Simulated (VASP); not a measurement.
# Ga3O2 (P4/mmm) in VASP: single point with PBE

Aim: the single point of Ga3O2 with PBE.

Everything below comes from runs of VASP 6.6.1. Logs are shortened: lines on timing, memory, paths and dates and some standing lists are left out, and cuts for length are marked.

## Step 1: The cell of the first run

The structure is tetragonal, space group P4/mmm (No. 123). The conventional cell has a = 3.985 Å, b = 3.985 Å, c = 6.551 Å, α = 90.00°, β = 90.00°, γ = 90.00°. Ga (site symmetry 4/mmm) has 4 O at 1.99 Å within 2.6 Å. Within 3.4 Å of Ga (site symmetry 4mm) lie 4 O at 2.57 Å and 6 Ga at 3.24 to 3.31 Å. O (site symmetry mmm) has 6 Ga at 1.99 to 2.57 Å within 2.6 Å.

## Step 2: Single point, PBE

Input file POSCAR:

```
Ga3O2
1.0
    3.9854878248      0.0000000000      0.0000000000
    0.0000000000      3.9854878248      0.0000000000
    0.0000000000      0.0000000000      6.5511121211
Ga O
3 2
Direct
    0.5000000000      0.5000000000      0.5000000000
    0.0000000000      0.0000000000      0.2528579924
    0.0000000000      0.0000000000      0.7471420076
    0.0000000000      0.5000000000      0.5000000000
    0.5000000000      0.0000000000      0.5000000000
```

Input file INCAR.step1:

```
SYSTEM = Ga3O2
PREC = Accurate ; ENCUT = 520
EDIFF = 1E-7 ; ISMEAR = 0
SIGMA = 0.1 ; LREAL = .FALSE.
LASPH = .TRUE. ; NELM = 60
ALGO = Normal ; ISIF = 2
LWAVE = .FALSE. ; LCHARG = .TRUE.
GGA = PE ; NBANDS = 34
```

Input file KPOINTS.step1:

```
regular mesh
0
G
  10 10 6
  0 0 0
```

Input file INCAR.step2:

```
SYSTEM = Ga3O2
PREC = Accurate ; ENCUT = 520
EDIFF = 1E-7 ; ISMEAR = -5
SIGMA = 0.1 ; LREAL = .FALSE.
LASPH = .TRUE. ; NELM = 60
ALGO = Normal ; ISIF = 2
LWAVE = .FALSE. ; LCHARG = .FALSE.
GGA = PE ; LORBIT = 11
NBANDS = 34 ; NEDOS = 1001
ICHARG = 11
```

Input file KPOINTS.step2:

```
regular mesh
0
G
  15 15 9
  0 0 0
```

Potentials or basis: VASP PAW PBE potentials, release 64 (Ga_d, O).

Started as:

```bash
cat potpaw_PBE.64/Ga_d/POTCAR potpaw_PBE.64/O/POTCAR > POTCAR
cp INCAR.step1 INCAR
cp KPOINTS.step1 KPOINTS
mpirun -np 1 vasp_std > vasp.out
cp INCAR.step2 INCAR
cp KPOINTS.step2 KPOINTS
mpirun -np 1 vasp_std > vasp.out
```

OUTCAR:

```text
SYSTEM = Ga3O2
   PREC = Accurate
   ENCUT = 520
   EDIFF = 1E-7
   ISMEAR = -5
   LREAL = .FALSE.
   LASPH = .TRUE.
   NELM = 60
   ISIF = 2
   GGA = PE
   LORBIT = 11
   ICHARG = 11

 ion  position               nearest neighbor table
   1  0.500  0.500  0.500-   4 1.99   5 1.99   5 1.99   4 1.99
   2  0.000  0.000  0.253-
   3  0.000  0.000  0.747-
   4  0.000  0.500  0.500-   1 1.99   1 1.99
   5  0.500  0.000  0.500-   1 1.99   1 1.99

  LATTYP: Found a simple tetragonal cell.
 ALAT       =     3.9854878248
 C/A-ratio  =     1.6437415968

  Lattice vectors:

 A1 = (   3.9854878248,   0.0000000000,   0.0000000000)
 A2 = (   0.0000000000,   3.9854878248,   0.0000000000)
 A3 = (   0.0000000000,   0.0000000000,   6.5511121211)

Analysis of symmetry for initial positions (statically):
=====================================================================
 Subroutine PRICEL returns:
 Original cell was already a primitive cell.

 Routine SETGRP: Setting up the symmetry group for a
 simple tetragonal supercell.

 Subroutine GETGRP returns: Found 16 space group operations
 (whereof 16 operations were pure point group operations)
 out of a pool of 16 trial point group operations.

The static configuration has the point symmetry D_4h.

Analysis of symmetry for dynamics (positions and initial velocities):
=====================================================================
 Subroutine PRICEL returns:
 Original cell was already a primitive cell.

 Routine SETGRP: Setting up the symmetry group for a
 simple tetragonal supercell.

 Subroutine GETGRP returns: Found 16 space group operations
 (whereof 16 operations were pure point group operations)
 out of a pool of 16 trial point group operations.

The dynamic configuration has the point symmetry D_4h.

 Subroutine INISYM returns: Found 16 space group operations
 (whereof 16 operations are pure point group operations),
 and found     1 'primitive' translations

----------------------------------------------------------------------------------------

                                     Primitive cell

  volume of cell :     104.0586

  direct lattice vectors                    reciprocal lattice vectors
     3.985487825  0.000000000  0.000000000     0.250910314  0.000000000  0.000000000
     0.000000000  3.985487825  0.000000000     0.000000000  0.250910314  0.000000000
     0.000000000  0.000000000  6.551112121     0.000000000  0.000000000  0.152645838

  length of vectors
     3.985487825  3.985487825  6.551112121     0.250910314  0.250910314  0.152645838

  position of ions in fractional coordinates (direct lattice)
     0.500000000  0.500000000  0.500000000
     0.000000000  0.000000000  0.252857992
     0.000000000  0.000000000  0.747142008
     0.000000000  0.500000000  0.500000000
     0.500000000  0.000000000  0.500000000

  ion indices of the primitive-cell ions
   primitive index   ion index
                 1           1
                 2           2
                 3           3
                 4           4
                 5           5

----------------------------------------------------------------------------------------

 KPOINTS: regular mesh

Automatic generation of k-mesh.
 Grid dimensions read from file:
 generate k-points for:   15   15    9

 Generating k-lattice:

  Cartesian coordinates                     Fractional coordinates (reciprocal lattice)
     0.016727354  0.000000000  0.000000000     0.066666667  0.000000000  0.000000000
     0.000000000  0.016727354  0.000000000     0.000000000  0.066666667  0.000000000
     0.000000000  0.000000000  0.016960649     0.000000000  0.000000000  0.111111111

  Length of vectors
     0.016727354  0.016727354  0.016960649

  Shift w.r.t. Gamma in fractional coordinates (k-lattice)
     0.000000000  0.000000000  0.000000000

 TETIRR: Found   3013 inequivalent tetrahedra from    12150

 Subroutine IBZKPT returns following result:
 ===========================================

 Found    180 irreducible k-points:

 Following reciprocal coordinates:
            Coordinates               Weight
  0.000000  0.000000  0.000000      1.000000
  0.066667  0.000000  0.000000      4.000000
  0.133333  0.000000  0.000000      4.000000
  0.200000  0.000000  0.000000      4.000000
  0.266667  0.000000  0.000000      4.000000
  0.333333  0.000000  0.000000      4.000000
[... 16 lines left out ...]
  0.266667  0.200000  0.000000      8.000000
  0.333333  0.200000  0.000000      8.000000
 [... further k-points ...]
   k-points           NKPTS =    180   k-points in BZ     NKDIM =    180   number of bands    NBANDS=     34
   number of dos      NEDOS =   1001   number of ions     NIONS =      5
   total plane-waves  NPLWV =  45000
   dimension x,y,z NGX =    30 NGY =   30 NGZ =   50
   dimension x,y,z NGXF=    60 NGYF=   60 NGZF=  100
   ions per type =               3   2
   NGX,Y,Z   is equivalent  to a cutoff of  12.51, 12.51, 12.69 a.u.
   NGXF,Y,Z  is equivalent  to a cutoff of  25.03, 25.03, 25.38 a.u.
 SYSTEM =  Ga3O2
   PREC   = accura    normal or accurate (medium, high low for compatibility)
   ISTART =      0    job   : 0-new  1-cont  2-samecut
   ICHARG =     11    charge: 1-file 2-atom 10-const
   ISPIN  =      1    spin polarized calculation?
   LNONCOLLINEAR =      F non collinear calculations
   LSORBIT =      F    spin-orbit coupling
   LASPH  =      T    aspherical Exc in radial PAW
   ENCUT  =  520.0 eV  38.22 Ry    6.18 a.u.   7.41  7.41 12.18*2*pi/ulx,y,z
   NELM   =     60;   NELMIN=  2; NELMDL=  0     # of ELM steps
   EDIFF  = 0.1E-06   stopping-criterion for ELM
   LREAL  =      F    real-space projection
   EDIFFG = 0.1E-05   stopping-criterion for IOM
   NSW    =      0    number of steps for IOM
   IBRION =     -1    ionic relax: 0-MD 1-quasi-New 2-CG
   NFREE  =      0    steps in history (QN), initial steepest desc. (CG)
   ISIF   =      2    stress and relaxation
   ISYM   =      2    0-nonsym 1-usesym 2-fastsym
   POTIM  = 0.5000    time-step for ionic-motion
   TEBEG  =    0.0;   TEEND  =   0.0 temperature during run
   PSTRESS=    0.0 pullay stress
   NELECT =      51.0000    total number of electrons
   NUPDOWN=      -1.0000    fix difference up-down
   EMIN   =  10.00;   EMAX   =-10.00  energy-range for DOS
   EFERMI =   0.00;   METHOD = LEGACY
   ISMEAR =    -5;   SIGMA  =   0.10  broadening in eV -4-tet -1-fermi 0-gaus
   EFERMI_NEDOS =   21; number of points for ismear=-14 and -15
   IALGO  =     38    algorithm
   IMIX   =      4    mixing-type and parameters
     AMIX     =   0.40;   BMIX     =  1.00
     AMIX_MAG =   1.60;   BMIX_MAG =  1.00
  volume/ion in A,a.u.               =      20.81       140.44
  Fermi-wavevector in a.u.,A,eV,Ry     =   1.290740  2.439146 22.667451  1.666011
  Thomas-Fermi vector in A             =   2.422553
   LORBIT       =     11    0 simple, 1 ext, 2 COOP (PROOUT), +10 PAW based schemes
   GGA     = PE    functional components
   LHFCALC =     F    Hartree Fock is set to
   AEXX    =    0.0000 exact exchange contribution
   IVDW    =     0    specifies the selected vdW correction
   LEPSILON=     F    determine dielectric tensor
   LRPA    =     F    only Hartree local field effects (RPA)
 non-spin polarized calculation
 Fermi weights with tetrahedron method with Bloechl corrections
  energy-cutoff  :      520.00
  volume of cell :      104.06
 maximum number of plane-waves:      2837
 NGX is ok and might be reduce to    30

 number of electron      50.9999980 magnetization

 Free energy of the ion-electron system (eV)
  ---------------------------------------------------
  ext. energy  EPLUGINS =         0.00000000
  ---------------------------------------------------
  free energy    TOTEN  =       -21.37877156 eV

  energy without entropy =      -21.37877156  energy(sigma->0) =      -21.37877156

 E-fermi :   3.0466     XC(G=0):  -8.8517

 val. band max:        3.0448336063   @ k =   0.2667   0.0000   0.3333
 cond. band min:       3.0277959310   @ k =   0.0000   0.0000   0.0000
 fundamental gap:     -0.0170376753
 Fermi energy:         3.0466054029

 k-point     1 :       0.0000    0.0000    0.0000
  band No.  band energies     occupation
      1     -17.0961      2.00000
      2     -16.0613      2.00000
      3     -12.4637      2.00000
      4     -12.4637      2.00000
      5     -12.3655      2.00000
      6     -12.2997      2.00000
[... 26 lines left out ...]
     33       9.2797      0.00000
     34      10.1642      0.00000

 k-point     2 :       0.0667    0.0000    0.0000
  band No.  band energies     occupation
      1     -17.0781      2.00000
      2     -16.0624      2.00000
      3     -12.4653      2.00000
      4     -12.4641      2.00000
      5     -12.3694      2.00000
      6     -12.3021      2.00000
[... 26 lines left out ...]
     33       9.4345      0.00000
     34      10.2152      0.00000

 k-point     3 :       0.1333    0.0000    0.0000
  band No.  band energies     occupation
      1     -17.0258      2.00000
      2     -16.0659      2.00000
      3     -12.4698      2.00000
      4     -12.4651      2.00000
      5     -12.3823      2.00000
      6     -12.3086      2.00000
[... 26 lines left out ...]
     33       9.6385      0.00000
     34      10.1865      0.00000

 k-point     4 :       0.2000    0.0000    0.0000
  band No.  band energies     occupation
      1     -16.9439      2.00000
      2     -16.0736      2.00000
      3     -12.4764      2.00000
      4     -12.4666      2.00000
      5     -12.4077      2.00000
      6     -12.3176      2.00000
[... 26 lines left out ...]
     33       9.7838      0.00000
     34      10.2107      0.00000

 k-point     5 :       0.2667    0.0000    0.0000
  band No.  band energies     occupation
      1     -16.8410      2.00000
      2     -16.0876      2.00000
      3     -12.4839      2.00000
      4     -12.4683      2.00000
      5     -12.4509      2.00000
      6     -12.3273      2.00000
[... 621 lines left out ...]
 k-point    22 :       0.2000    0.2000    0.0000
  band No.  band energies     occupation
      1     -16.7949      2.00000
      2     -16.0759      2.00000
      3     -12.4790      2.00000
      4     -12.4772      2.00000
      5     -12.4351      2.00000
      6     -12.3283      2.00000
[... 26 lines left out ...]
     33      10.4146      0.00000
     34      10.5608      0.00000

 k-point    23 :       0.2667    0.2000    0.0000
  band No.  band energies     occupation
      1     -16.6944      2.00000
      2     -16.0826      2.00000
      3     -12.4850      2.00000
      4     -12.4789      2.00000
      5     -12.4667      2.00000
      6     -12.3349      2.00000
[... 26 lines left out ...]
     33       9.9087      0.00000
     34      10.5111      0.00000

 k-point    24 :       0.3333    0.2000    0.0000
  band No.  band energies     occupation
      1     -16.5860      2.00000
      2     -16.0965      2.00000
      3     -12.5186      2.00000
      4     -12.4914      2.00000
      5     -12.4800      2.00000
      6     -12.3413      2.00000
[... 26 lines left out ...]
     33       9.4026      0.00000
     34      10.3711      0.00000

 [... further k-points ...]

------------------------ aborting loop because EDIFF is reached ----------------------------------------

  FORCE on cell =-STRESS in cart. coord.  units (eV):
  Direction    XX          YY          ZZ          XY          YZ          ZX
  --------------------------------------------------------------------------------------
  -------------------------------------------------------------------------------------
  Total        0.5601630      0.5601630      0.4360028      0.0000000      0.0000000      0.0000000
  in kB        8.6247596      8.6247596      6.7130798      0.0000000      0.0000000      0.0000000
  external PRESSURE =       7.9875330 kB  Pullay stress =       0.0000000 kB

 VOLUME and BASIS-vectors are now :
 -----------------------------------------------------------------------------
  energy-cutoff  :      520.00
  volume of cell :      104.06
      direct lattice vectors                 reciprocal lattice vectors
     3.985487825  0.000000000  0.000000000     0.250910314  0.000000000  0.000000000
     0.000000000  3.985487825  0.000000000     0.000000000  0.250910314  0.000000000
     0.000000000  0.000000000  6.551112121     0.000000000  0.000000000  0.152645838

 POSITION                                       TOTAL-FORCE (eV/Angst)
 -----------------------------------------------------------------------------------
      1.99274      1.99274      3.27556         0.000000      0.000000      0.000000
      0.00000      0.00000      1.65650         0.000000     -0.000000     -0.001941
      0.00000      0.00000      4.89461        -0.000000      0.000000      0.001941
      0.00000      1.99274      3.27556         0.000000      0.000000      0.000000
      1.99274      0.00000      3.27556         0.000000      0.000000      0.000000
 -----------------------------------------------------------------------------------
    total drift:                                0.000000      0.000000      0.000000

  FREE ENERGIE OF THE ION-ELECTRON SYSTEM (eV)
  ---------------------------------------------------
  free  energy   TOTEN  =       -21.3787715627 eV

  energy  without entropy=      -21.3787715627  energy(sigma->0) =      -21.37877156

 total charge

# of ion       s       p       d       tot
------------------------------------------
    1        0.868   0.552  10.133  11.553
    2        1.194   0.247   9.943  11.384
    3        1.194   0.247   9.943  11.384
    4        1.589   3.357   0.000   4.946
    5        1.589   3.357   0.000   4.946
--------------------------------------------------
tot          6.434   7.759  30.020  44.213
```

Wall time 5.5 min (1 thread of Intel Xeon 6975P-C (Granite Rapids), shared host); peak memory 0.54 GiB.

Results:

- Valence electrons inside the program's atomic spheres: Ga 11.55, 11.38 (each value once); O 4.95
